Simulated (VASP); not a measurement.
# B5C2 (R-3m) in VASP: single point with PBE

Aim: the single point of B5C2 with PBE.

All numbers are computed with VASP 6.6.1; they aren't measurements. Logs are shortened: lines on timing, memory, paths and dates and some standing lists are left out, and cuts for length are marked.

## (1) The cell of the first run

It takes space group R-3m (No. 166, trigonal). The conventional cell has a = 3.911 Å, b = 3.911 Å, c = 12.626 Å, α = 90.00°, β = 90.00°, γ = 120.00°. Within 2.1 Å of B (site symmetry -3m) lie 2 B at 1.60 Å. B (site symmetry 3m) has 2 B at 1.60 to 1.63 Å within 2.1 Å. Within 2.0 Å of B (site symmetry 3m) lie 1 C at 1.52 Å and 1 B at 1.63 Å. Within 2.0 Å of C (site symmetry 3m) lie 1 B at 1.52 Å.

The cell was generated, and may not be a known phase.

## (2) Single point, PBE

INCAR

```
PREC     = Accurate       # precision mode
ENCUT    = 600            # plane-wave cutoff, eV
EDIFF    = 1E-6           # SCF threshold, eV
ISMEAR   = 0              # smearing method
SIGMA    = 0.2            # smearing width, eV
LREAL    = False          # projectors in reciprocal space
LASPH    = True           # aspherical terms in the spheres
NELM     = 120            # most SCF steps
ALGO     = Normal         # electronic algorithm
ISIF     = 2              # what is computed and relaxed
LWAVE    = False          # write WAVECAR
LCHARG   = False          # write CHGCAR
GGA      = PE             # functional
NBANDS   = 20             # bands
GGA_COMPAT= False
```

KPOINTS

```
regular mesh
0
Gamma
  5 5 5
```

POSCAR

```
B5C2
1.0
    1.9553529440      1.1289235499      4.2088235344
   -1.9553529440      1.1289235499      4.2088235344
    0.0000000000     -2.2578470959      4.2088235355
B C
5 2
Direct
    0.5000000000      0.5000000000      0.5000000000
    0.3732668440      0.3732668440      0.3732668440
    0.6267331560      0.6267331560      0.6267331560
    0.2439479973      0.2439479973      0.2439479973
    0.7560520027      0.7560520027      0.7560520027
    0.1234426704      0.1234426704      0.1234426704
    0.8765573296      0.8765573296      0.8765573296
```

Potentials or basis: VASP PAW PBE potentials, release 64 (B, C).

On the command line:

```
$ cat potpaw_PBE.64/B/POTCAR potpaw_PBE.64/C/POTCAR > POTCAR
$ mpirun -np 1 vasp_std > vasp.out
```

OUTCAR:

```text
PREC = Accurate
   ENCUT = 600
   EDIFF = 1E-6
   ISMEAR = 0
   LREAL = False
   LASPH = True
   NELM = 120
   ISIF = 2
   GGA = PE

 ion  position               nearest neighbor table
   1  0.500  0.500  0.500-   2 1.60   3 1.60
   2  0.373  0.373  0.373-   1 1.60   4 1.63
   3  0.627  0.627  0.627-   1 1.60   5 1.63
   4  0.244  0.244  0.244-   6 1.52   2 1.63
   5  0.756  0.756  0.756-   7 1.52   3 1.63
   6  0.123  0.123  0.123-   4 1.52
   7  0.877  0.877  0.877-   5 1.52

  LATTYP: Found a trigonal (rhomboedric) cell.
 ALAT       =     4.7761981807
 COS(alpha) =     0.6647910257

  Lattice vectors:

 A1 = (   1.9553529440,   1.1289235499,   4.2088235344)
 A2 = (  -1.9553529440,   1.1289235499,   4.2088235344)
 A3 = (   0.0000000000,  -2.2578470959,   4.2088235355)

Analysis of symmetry for initial positions (statically):
=====================================================================
 Subroutine PRICEL returns:
 Original cell was already a primitive cell.

 Routine SETGRP: Setting up the symmetry group for a
 trigonal (rhombohedral) supercell.

 Subroutine GETGRP returns: Found 12 space group operations
 (whereof 12 operations were pure point group operations)
 out of a pool of 12 trial point group operations.

The static configuration has the point symmetry D_3d.

Analysis of symmetry for dynamics (positions and initial velocities):
=====================================================================
 Subroutine PRICEL returns:
 Original cell was already a primitive cell.

 Routine SETGRP: Setting up the symmetry group for a
 trigonal (rhombohedral) supercell.

 Subroutine GETGRP returns: Found 12 space group operations
 (whereof 12 operations were pure point group operations)
 out of a pool of 12 trial point group operations.

The dynamic configuration has the point symmetry D_3d.

 Subroutine INISYM returns: Found 12 space group operations
 (whereof 12 operations are pure point group operations),
 and found     1 'primitive' translations

----------------------------------------------------------------------------------------

                                     Primitive cell

  volume of cell :      55.7445

  direct lattice vectors                    reciprocal lattice vectors
     1.955352944  1.128923550  4.208823534     0.255708312  0.147633263  0.079198695
    -1.955352944  1.128923550  4.208823534    -0.255708312  0.147633263  0.079198695
     0.000000000 -2.257847096  4.208823535     0.000000000 -0.295266525  0.079198696

  length of vectors
     4.776198181  4.776198181  4.776198181     0.305703703  0.305703703  0.305703703

  position of ions in fractional coordinates (direct lattice)
     0.500000000  0.500000000  0.500000000
     0.373266844  0.373266844  0.373266844
     0.626733156  0.626733156  0.626733156
     0.243947997  0.243947997  0.243947997
     0.756052003  0.756052003  0.756052003
     0.123442670  0.123442670  0.123442670
     0.876557330  0.876557330  0.876557330

  ion indices of the primitive-cell ions
   primitive index   ion index
                 1           1
                 2           2
                 3           3
                 4           4
                 5           5
                 6           6
                 7           7

----------------------------------------------------------------------------------------

 KPOINTS: regular mesh

Automatic generation of k-mesh.
 Grid dimensions read from file:
 generate k-points for:    5    5    5

 Generating k-lattice:

  Cartesian coordinates                     Fractional coordinates (reciprocal lattice)
     0.051141662  0.029526653  0.015839739     0.200000000  0.000000000  0.000000000
    -0.051141662  0.029526653  0.015839739     0.000000000  0.200000000  0.000000000
     0.000000000 -0.059053305  0.015839739    -0.000000000 -0.000000000  0.200000000

  Length of vectors
     0.061140741  0.061140741  0.061140741

  Shift w.r.t. Gamma in fractional coordinates (k-lattice)
     0.000000000  0.000000000  0.000000000

 Subroutine IBZKPT returns following result:
 ===========================================

 Found     19 irreducible k-points:

 Following reciprocal coordinates:
            Coordinates               Weight
  0.000000  0.000000  0.000000      1.000000
  0.200000 -0.000000  0.000000      6.000000
  0.400000  0.000000  0.000000      6.000000
  0.200000  0.200000  0.000000      6.000000
  0.400000  0.200000  0.000000     12.000000
 -0.400000  0.200000  0.000000     12.000000
[... 11 lines left out ...]
  0.400000  0.400000  0.400000      2.000000
 -0.400000  0.400000  0.400000      6.000000
   k-points           NKPTS =     19   k-points in BZ     NKDIM =     19   number of bands    NBANDS=     20
   number of dos      NEDOS =    301   number of ions     NIONS =      7
   total plane-waves  NPLWV =  64000
   dimension x,y,z NGX =    40 NGY =   40 NGZ =   40
   dimension x,y,z NGXF=    80 NGYF=   80 NGZF=   80
   ions per type =               5   2
   NGX,Y,Z   is equivalent  to a cutoff of  13.92, 13.92, 13.92 a.u.
   NGXF,Y,Z  is equivalent  to a cutoff of  27.85, 27.85, 27.85 a.u.
 SYSTEM =  unknown system
   PREC   = accura    normal or accurate (medium, high low for compatibility)
   ISTART =      0    job   : 0-new  1-cont  2-samecut
   ICHARG =      2    charge: 1-file 2-atom 10-const
   ISPIN  =      1    spin polarized calculation?
   LNONCOLLINEAR =      F non collinear calculations
   LSORBIT =      F    spin-orbit coupling
   LASPH  =      T    aspherical Exc in radial PAW
   ENCUT  =  600.0 eV  44.10 Ry    6.64 a.u.   9.54  9.54  9.54*2*pi/ulx,y,z
   NELM   =    120;   NELMIN=  2; NELMDL= -5     # of ELM steps
   EDIFF  = 0.1E-05   stopping-criterion for ELM
   LREAL  =      F    real-space projection
   EDIFFG = 0.1E-04   stopping-criterion for IOM
   NSW    =      0    number of steps for IOM
   IBRION =     -1    ionic relax: 0-MD 1-quasi-New 2-CG
   NFREE  =      0    steps in history (QN), initial steepest desc. (CG)
   ISIF   =      2    stress and relaxation
   ISYM   =      2    0-nonsym 1-usesym 2-fastsym
   POTIM  = 0.5000    time-step for ionic-motion
   TEBEG  =    0.0;   TEEND  =   0.0 temperature during run
   PSTRESS=    0.0 pullay stress
   NELECT =      23.0000    total number of electrons
   NUPDOWN=      -1.0000    fix difference up-down
   EMIN   =  10.00;   EMAX   =-10.00  energy-range for DOS
   EFERMI =   0.00;   METHOD = LEGACY
   ISMEAR =     0;   SIGMA  =   0.20  broadening in eV -4-tet -1-fermi 0-gaus
   EFERMI_NEDOS =   21; number of points for ismear=-14 and -15
   IALGO  =     38    algorithm
   IMIX   =      4    mixing-type and parameters
     AMIX     =   0.40;   BMIX     =  1.00
     AMIX_MAG =   1.60;   BMIX_MAG =  1.00
  volume/ion in A,a.u.               =       7.96        53.74
  Fermi-wavevector in a.u.,A,eV,Ry     =   1.218756  2.303116 20.209645  1.485367
  Thomas-Fermi vector in A             =   2.354032
   LORBIT       =      0    0 simple, 1 ext, 2 COOP (PROOUT), +10 PAW based schemes
   GGA     = PE    functional components
   LHFCALC =     F    Hartree Fock is set to
   AEXX    =    0.0000 exact exchange contribution
   IVDW    =     0    specifies the selected vdW correction
   LEPSILON=     F    determine dielectric tensor
   LRPA    =     F    only Hartree local field effects (RPA)
 non-spin polarized calculation
 Gauss-broadening in eV      SIGMA  =   0.20
  energy-cutoff  :      600.00
  volume of cell :       55.74
 maximum number of plane-waves:      1889
 NGX is ok and might be reduce to    40

 number of electron      23.0000000 magnetization

 Free energy of the ion-electron system (eV)
  ---------------------------------------------------
  ext. energy  EPLUGINS =         0.00000000
  ---------------------------------------------------
  free energy    TOTEN  =       -40.03223359 eV

  energy without entropy =      -40.00020434  energy(sigma->0) =      -40.01621897

 E-fermi :   5.5745     XC(G=0): -11.5906

 val. band max:        5.5685880089   @ k =   0.4000   0.4000   0.4000
 cond. band min:       5.6579802868   @ k =  -0.4000   0.4000   0.2000
 fundamental gap:      0.0893922779
 Fermi energy:         5.5744774751

 k-point     1 :       0.0000    0.0000    0.0000
  band No.  band energies     occupation
      1     -10.3010      2.00000
      2      -3.8120      2.00000
      3      -3.2501      2.00000
      4      -2.2583      2.00000
      5       0.7260      2.00000
      6       1.2394      2.00000
[... 12 lines left out ...]
     19      14.7213      0.00000
     20      14.7388      0.00000

 k-point     2 :       0.2000   -0.0000    0.0000
  band No.  band energies     occupation
      1      -9.8651      2.00000
      2      -3.9854      2.00000
      3      -3.8119      2.00000
      4      -2.3026      2.00000
      5      -1.0445      2.00000
      6       0.0569      2.00000
[... 12 lines left out ...]
     19      13.4429      0.00000
     20      14.1545      0.00000

 k-point     3 :       0.4000    0.0000    0.0000
  band No.  band energies     occupation
      1      -8.5994      2.00000
      2      -6.3575      2.00000
      3      -3.6286      2.00000
      4      -2.2463      2.00000
      5      -1.3934      2.00000
      6      -0.7077      2.00000
[... 12 lines left out ...]
     19      12.0795      0.00000
     20      12.7283      0.00000

 k-point     4 :       0.2000    0.2000    0.0000
  band No.  band energies     occupation
      1      -9.8097      2.00000
      2      -4.5023      2.00000
      3      -3.5942      2.00000
      4      -2.1264      2.00000
      5      -0.7015      2.00000
      6      -0.5201      2.00000
[... 314 lines left out ...]
 k-point    18 :       0.4000    0.4000    0.4000
  band No.  band energies     occupation
      1      -9.7975      2.00000
      2      -6.5375      2.00000
      3      -2.4869      2.00000
      4      -0.2722      2.00000
      5       1.0407      2.00000
      6       1.0407      2.00000
[... 12 lines left out ...]
     19      12.2854      0.00000
     20      13.0273      0.00000

 k-point    19 :      -0.4000    0.4000    0.4000
  band No.  band energies     occupation
      1      -9.3266      2.00000
      2      -6.2854      2.00000
      3      -3.8934      2.00000
      4      -1.8445      2.00000
      5      -0.5071      2.00000
      6       0.5642      2.00000
[... 12 lines left out ...]
     19      11.9432      0.00000
     20      12.4128      0.00000

------------------------ aborting loop because EDIFF is reached ----------------------------------------

  FORCE on cell =-STRESS in cart. coord.  units (eV):
  Direction    XX          YY          ZZ          XY          YZ          ZX
  --------------------------------------------------------------------------------------
  -------------------------------------------------------------------------------------
  Total       -0.0913437     -0.0913437     -0.1472116      0.0000000     -0.0000000      0.0000000
  in kB       -2.6253531     -2.6253531     -4.2310767      0.0000000     -0.0000000      0.0000000
  external PRESSURE =      -3.1605943 kB  Pullay stress =       0.0000000 kB

 VOLUME and BASIS-vectors are now :
 -----------------------------------------------------------------------------
  energy-cutoff  :      600.00
  volume of cell :       55.74
      direct lattice vectors                 reciprocal lattice vectors
     1.955352944  1.128923550  4.208823534     0.255708312  0.147633263  0.079198695
    -1.955352944  1.128923550  4.208823534    -0.255708312  0.147633263  0.079198695
     0.000000000 -2.257847096  4.208823535     0.000000000 -0.295266525  0.079198696

 POSITION                                       TOTAL-FORCE (eV/Angst)
 -----------------------------------------------------------------------------------
      0.00000      0.00000      6.31324        -0.000000      0.000000      0.000000
      0.00000      0.00000      4.71304         0.000000     -0.000000     -0.018105
      0.00000      0.00000      7.91343         0.000000      0.000000      0.018105
      0.00000      0.00000      3.08020         0.000000      0.000000      0.036728
      0.00000      0.00000      9.54627         0.000000     -0.000000     -0.036728
      0.00000      0.00000      1.55865         0.000000     -0.000000     -0.022272
      0.00000      0.00000     11.06783         0.000000      0.000000      0.022272
 -----------------------------------------------------------------------------------
    total drift:                                0.000000      0.000000      0.000000

  FREE ENERGIE OF THE ION-ELECTRON SYSTEM (eV)
  ---------------------------------------------------
  free  energy   TOTEN  =       -40.0322335929 eV

  energy  without entropy=      -40.0002043419  energy(sigma->0) =      -40.01621897
```

Run time: 41 s. Hardware: 1 thread of AMD EPYC (Zen 3), shared host; peak memory 0.19 GiB.

What came out:

```yaml
Free_energy: -40.0322 eV
Pressure: -0.3 GPa
Largest_force: 0.037 eV/Å
Band_gap_on_the_k_mesh: zero (an odd number of electrons rules out a gap without spin polarisation)
```

Forces in eV/Å, atoms in the order of the input:
```
B    0.000  0.000  0.000
B    0.000  0.000 -0.018
B    0.000  0.000  0.018
B    0.000  0.000  0.037
B    0.000  0.000 -0.037
C    0.000  0.000 -0.022
C    0.000  0.000  0.022
```

Caveat: the k points lie up to 0.38 Å⁻¹ apart, too coarse for converged energies and pressures of a metal; an odd number of electrons without spin polarisation forces a metal; a magnetic or distorted state may lie lower.

The gap in the log of VASP goes by the Fermi energy; the results here count the filled bands.